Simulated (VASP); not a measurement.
# In2As (F-43m) in VASP: a series of runs

The runs below take In2As through relaxation of cell and atoms, single point, with PBE.

Everything below comes from runs of VASP 6.6.1. Logs are shortened: lines on timing, memory, paths and dates and some standing lists are left out, and cuts for length are marked.

### 1 The cell of the first run

It takes space group F-43m (No. 216, cubic). Conventional cell: a = 6.520 Å, b = 6.520 Å, c = 6.520 Å, α = 90.00°, β = 90.00°, γ = 90.00°. In (site symmetry -43m) has 4 In at 2.82 Å and 4 As at 2.82 Å within 3.7 Å. In (site symmetry -43m) has 4 In at 2.82 Å and 6 As at 3.26 Å within 3.7 Å. Within 3.7 Å of As (site symmetry -43m) lie 10 In at 2.82 to 3.26 Å.

The cell was generated, and may not be a known phase.

### 2 Relaxation of cell and atoms, PBE

The input, INCAR:

```
PREC = Accurate
ENCUT = 500
EDIFF = 1E-7
ISMEAR = 0
SIGMA = 0.1
LREAL = F
LASPH = T
NELM = 120
ALGO = Normal
ISIF = 3
LWAVE = F
LCHARG = F
GGA = PE
IBRION = 2
NSW = 90
EDIFFG = -0.04
GGA_COMPAT = F
NELMIN = 4
```

The input, KPOINTS:

```
Automatic mesh
0
Gamma
  4 4 4
```

The input, POSCAR:

```
In2As
1.0
    0.0000000000      3.2601288800      3.2601288800
    3.2601288800      0.0000000000      3.2601288800
    3.2601288800      3.2601288800      0.0000000000
In As
2 1
Direct
    0.2500000000      0.2500000000      0.2500000000
    0.5000000000      0.5000000000      0.5000000000
    0.0000000000      0.0000000000      0.0000000000
```

Potentials or basis: VASP PAW PBE potentials, release 64 (In_d, As).

Launch:

```
$ cat potpaw_PBE.64/In_d/POTCAR potpaw_PBE.64/As/POTCAR > POTCAR
$ mpirun -np 1 vasp_std > vasp.out
```

OUTCAR:

```text
PREC = Accurate
   ENCUT = 500
   EDIFF = 1E-7
   ISMEAR = 0
   LREAL = F
   LASPH = T
   NELM = 120
   ISIF = 3
   GGA = PE
   IBRION = 2
   NSW = 90
   EDIFFG = -0.04
   NELMIN = 4

 ion  position               nearest neighbor table
   1  0.250  0.250  0.250-   3 2.82   3 2.82   3 2.82   2 2.82   3 2.82   2 2.82   2 2.82   2 2.82

   2  0.500  0.500  0.500-   1 2.82   1 2.82   1 2.82   1 2.82   3 3.26   3 3.26   3 3.26   3 3.26
                             3 3.26   3 3.26
   3  0.000  0.000  0.000-   1 2.82   1 2.82   1 2.82   1 2.82   2 3.26   2 3.26   2 3.26   2 3.26
                             2 3.26   2 3.26

  LATTYP: Found a face centered cubic cell.
 ALAT       =     6.5202577600

  Lattice vectors:

 A1 = (   0.0000000000,   3.2601288800,   3.2601288800)
 A2 = (   3.2601288800,   0.0000000000,   3.2601288800)
 A3 = (   3.2601288800,   3.2601288800,   0.0000000000)

Analysis of symmetry for initial positions (statically):
=====================================================================
 Subroutine PRICEL returns:
 Original cell was already a primitive cell.

 Routine SETGRP: Setting up the symmetry group for a
 face centered cubic supercell.

 Subroutine GETGRP returns: Found 24 space group operations
 (whereof 24 operations were pure point group operations)
 out of a pool of 48 trial point group operations.

The static configuration has the point symmetry T_d .

Analysis of symmetry for dynamics (positions and initial velocities):
=====================================================================
 Subroutine PRICEL returns:
 Original cell was already a primitive cell.

 Routine SETGRP: Setting up the symmetry group for a
 face centered cubic supercell.

 Subroutine GETGRP returns: Found 24 space group operations
 (whereof 24 operations were pure point group operations)
 out of a pool of 48 trial point group operations.

The dynamic configuration has the point symmetry T_d .

 Subroutine INISYM returns: Found 24 space group operations
 (whereof 24 operations are pure point group operations),
 and found     1 'primitive' translations

----------------------------------------------------------------------------------------

                                     Primitive cell

  volume of cell :      69.3002

  direct lattice vectors                    reciprocal lattice vectors
     0.000000000  3.260128880  3.260128880    -0.153368170  0.153368170  0.153368170
     3.260128880  0.000000000  3.260128880     0.153368170 -0.153368170  0.153368170
     3.260128880  3.260128880  0.000000000     0.153368170  0.153368170 -0.153368170

  length of vectors
     4.610518477  4.610518477  4.610518477     0.265641463  0.265641463  0.265641463

  position of ions in fractional coordinates (direct lattice)
     0.250000000  0.250000000  0.250000000
     0.500000000  0.500000000  0.500000000
     0.000000000  0.000000000  0.000000000

  ion indices of the primitive-cell ions
   primitive index   ion index
                 1           1
                 2           2
                 3           3

----------------------------------------------------------------------------------------

 KPOINTS: Automatic mesh

Automatic generation of k-mesh.
 Grid dimensions read from file:
 generate k-points for:    4    4    4

 Generating k-lattice:

  Cartesian coordinates                     Fractional coordinates (reciprocal lattice)
    -0.038342042  0.038342042  0.038342042     0.250000000  0.000000000  0.000000000
     0.038342042 -0.038342042  0.038342042     0.000000000  0.250000000  0.000000000
     0.038342042  0.038342042 -0.038342042     0.000000000  0.000000000  0.250000000

  Length of vectors
     0.066410366  0.066410366  0.066410366

  Shift w.r.t. Gamma in fractional coordinates (k-lattice)
     0.000000000  0.000000000  0.000000000

 Subroutine IBZKPT returns following result:
 ===========================================

 Found      8 irreducible k-points:

 Following reciprocal coordinates:
            Coordinates               Weight
  0.000000  0.000000  0.000000      1.000000
  0.250000  0.000000  0.000000      8.000000
  0.500000  0.000000  0.000000      4.000000
  0.250000  0.250000  0.000000      6.000000
  0.500000  0.250000  0.000000     24.000000
 -0.250000  0.250000  0.000000     12.000000
  0.500000  0.500000  0.000000      3.000000
 -0.250000  0.500000  0.250000      6.000000
   k-points           NKPTS =      8   k-points in BZ     NKDIM =      8   number of bands    NBANDS=     19
   number of dos      NEDOS =    301   number of ions     NIONS =      3
   total plane-waves  NPLWV =  46656
   dimension x,y,z NGX =    36 NGY =   36 NGZ =   36
   dimension x,y,z NGXF=    72 NGYF=   72 NGZF=   72
   ions per type =               2   1
   NGX,Y,Z   is equivalent  to a cutoff of  12.98, 12.98, 12.98 a.u.
   NGXF,Y,Z  is equivalent  to a cutoff of  25.96, 25.96, 25.96 a.u.
 SYSTEM =  unknown system
   PREC   = accura    normal or accurate (medium, high low for compatibility)
   ISTART =      0    job   : 0-new  1-cont  2-samecut
   ICHARG =      2    charge: 1-file 2-atom 10-const
   ISPIN  =      1    spin polarized calculation?
   LNONCOLLINEAR =      F non collinear calculations
   LSORBIT =      F    spin-orbit coupling
   LASPH  =      T    aspherical Exc in radial PAW
   ENCUT  =  500.0 eV  36.75 Ry    6.06 a.u.   8.41  8.41  8.41*2*pi/ulx,y,z
   NELM   =    120;   NELMIN=  4; NELMDL= -5     # of ELM steps
   EDIFF  = 0.1E-06   stopping-criterion for ELM
   LREAL  =      F    real-space projection
   EDIFFG = -.4E-01   stopping-criterion for IOM
   NSW    =     90    number of steps for IOM
   IBRION =      2    ionic relax: 0-MD 1-quasi-New 2-CG
   NFREE  =      1    steps in history (QN), initial steepest desc. (CG)
   ISIF   =      3    stress and relaxation
   ISYM   =      2    0-nonsym 1-usesym 2-fastsym
   POTIM  = 0.5000    time-step for ionic-motion
   TEBEG  =    0.0;   TEEND  =   0.0 temperature during run
   PSTRESS=    0.0 pullay stress
   NELECT =      31.0000    total number of electrons
   NUPDOWN=      -1.0000    fix difference up-down
   EMIN   =  10.00;   EMAX   =-10.00  energy-range for DOS
   EFERMI =   0.00;   METHOD = LEGACY
   ISMEAR =     0;   SIGMA  =   0.10  broadening in eV -4-tet -1-fermi 0-gaus
   EFERMI_NEDOS =   21; number of points for ismear=-14 and -15
   IALGO  =     38    algorithm
   IMIX   =      4    mixing-type and parameters
     AMIX     =   0.40;   BMIX     =  1.00
     AMIX_MAG =   1.60;   BMIX_MAG =  1.00
  volume/ion in A,a.u.               =      23.10       155.89
  Fermi-wavevector in a.u.,A,eV,Ry     =   1.252037  2.366008 21.328460  1.567598
  Thomas-Fermi vector in A             =   2.385957
   LORBIT       =      0    0 simple, 1 ext, 2 COOP (PROOUT), +10 PAW based schemes
   GGA     = PE    functional components
   LHFCALC =     F    Hartree Fock is set to
   AEXX    =    0.0000 exact exchange contribution
   IVDW    =     0    specifies the selected vdW correction
   LEPSILON=     F    determine dielectric tensor
   LRPA    =     F    only Hartree local field effects (RPA)
 conjugate gradient relaxation of ions
 non-spin polarized calculation
 Gauss-broadening in eV      SIGMA  =   0.10
  energy-cutoff  :      500.00
  volume of cell :       69.30
 maximum number of plane-waves:      1807
 NGX is ok and might be reduce to    36

--------------------------------------- Ionic step        1  -------------------------------------------

 number of electron      30.9999988 magnetization

 Free energy of the ion-electron system (eV)
  ---------------------------------------------------
  ext. energy  EPLUGINS =         0.00000000
  ---------------------------------------------------
  free energy    TOTEN  =        -8.61148784 eV

  energy without entropy =       -8.59680368  energy(sigma->0) =       -8.60414576

 E-fermi :   7.9651     XC(G=0): -10.3345

 val. band max:        7.8735142400   @ k =   0.2500   0.2500   0.0000
 cond. band min:       7.9664631272   @ k =   0.5000   0.0000   0.0000
 fundamental gap:      0.0929488872
 Fermi energy:         7.9650701348

 k-point     1 :       0.0000    0.0000    0.0000
  band No.  band energies     occupation
      1      -7.6583      2.00000
      2      -7.6583      2.00000
      3      -7.6583      2.00000
      4      -7.5724      2.00000
      5      -7.5724      2.00000
      6      -7.0719      2.00000
[... 11 lines left out ...]
     18       8.7054      0.00000
     19       9.6848      0.00000
[... 394 lines left out ...]
 POSITION                                       TOTAL-FORCE (eV/Angst)
 -----------------------------------------------------------------------------------
      1.78867      1.78867      1.78867        -0.000000     -0.000000     -0.000000
      3.57735      3.57735      3.57735         0.000000      0.000000     -0.000000
      7.15470      7.15470      7.15470         0.000000      0.000000      0.000000
 -----------------------------------------------------------------------------------
    total drift:                               -0.000000     -0.000000      0.000000

  FREE ENERGIE OF THE ION-ELECTRON SYSTEM (eV)
  ---------------------------------------------------
  free  energy   TOTEN  =        -9.2193250020 eV

  energy  without entropy=       -9.2048708506  energy(sigma->0) =       -9.21209793

--------------------------------------- Ionic step        3  -------------------------------------------

 number of electron      31.0000020 magnetization

 Free energy of the ion-electron system (eV)
  ---------------------------------------------------
  ext. energy  EPLUGINS =         0.00000000
  ---------------------------------------------------
  free energy    TOTEN  =        -9.24777003 eV

  energy without entropy =       -9.23320048  energy(sigma->0) =       -9.24048526

 E-fermi :   5.2843     XC(G=0):  -9.2967

 val. band max:        5.2660394115   @ k =  -0.2500   0.5000   0.2500
 cond. band min:       5.2959845659   @ k =   0.5000   0.0000   0.0000
 fundamental gap:      0.0299451544
 Fermi energy:         5.2842567818

 k-point     1 :       0.0000    0.0000    0.0000
  band No.  band energies     occupation
      1      -9.6290      2.00000
      2      -9.6290      2.00000
      3      -9.6290      2.00000
      4      -9.5741      2.00000
      5      -9.5741      2.00000
      6      -9.2874      2.00000
[... 11 lines left out ...]
     18       6.3129      0.00000
     19       6.3129      0.00000
[... 174 lines left out ...]
 POSITION                                       TOTAL-FORCE (eV/Angst)
 -----------------------------------------------------------------------------------
      1.75623      1.75623      1.75623         0.000000      0.000000      0.000000
      3.51245      3.51245      3.51245        -0.000000     -0.000000     -0.000000
      0.00000      0.00000      0.00000        -0.000000     -0.000000     -0.000000
 -----------------------------------------------------------------------------------
    total drift:                                0.000000      0.000000      0.000000

  FREE ENERGIE OF THE ION-ELECTRON SYSTEM (eV)
  ---------------------------------------------------
  free  energy   TOTEN  =        -9.2477700337 eV

  energy  without entropy=       -9.2332004788  energy(sigma->0) =       -9.24048526

 reached required accuracy - stopping structural energy minimisation
```

It took 40 s on 1 thread of Intel Xeon 8481C, shared host; peak memory 0.21 GiB.

Results:

| Item | Value |
| --- | --- |
| Free energy | -9.2478 eV |
| Relaxed volume | 28.89 Å³/atom |
| Relaxed cell | a = 4.967 Å, b = 4.967 Å, c = 4.967 Å, α = 60.00°, β = 60.00°, γ = 60.00° |
| Space group after relaxing (to 0.1 Å) | F-43m (No. 216) |
| Energy gained by relaxing | 212.1 meV/atom |
| Ionic steps | 3 |
| Pressure after relaxing | 0.0 GPa |
| Band gap on the k mesh | zero (an odd number of electrons rules out a gap without spin polarisation) |

The path:
```tsv
step	energy change (eV)	largest force (eV/Å)	pressure (GPa)	volume (Å³)
1	0.0000	0.0000	13.99	69.30
2	-0.6078	0.0000	-1.81	91.56
3	-0.6363	0.0000	0.05	86.67
```

Final structure:
```xyz
3
Lattice="0.0000 3.5125 3.5125 3.5125 0.0000 3.5125 3.5125 3.5125 0.0000" Properties=species:S:1:pos:R:3 pbc="T T T"
In    1.7562    1.7562    1.7562
In    3.5125    3.5125    3.5125
As    0.0000    0.0000    0.0000
```

Levels at points of the mesh, in eV from the Fermi level:
```
           k point  band 13  band 14  band 15  band 16  band 17  band 18  band 19
(0.00, 0.00, 0.00)    -1.44    -1.44    -1.44     0.54     1.03     1.03     1.03
(0.50, 0.00, 0.00)    -3.18    -1.89    -1.89     0.01     0.48     0.48     3.79
(0.50, 0.50, 0.00)    -4.91    -3.26    -3.26    -0.10     3.38     3.38     3.99
```

Caveat: the k points lie up to 0.39 Å⁻¹ apart in the final cell, too coarse for converged energies and pressures of a metal; the volume moved by over 15 % at a fixed basis, so the end points are rough; spin-orbit coupling is left out, which moves the levels of the heavy elements.

(Continued in part 2 of 2.)

The gap in the log of VASP goes by the Fermi energy; the results here count the filled bands.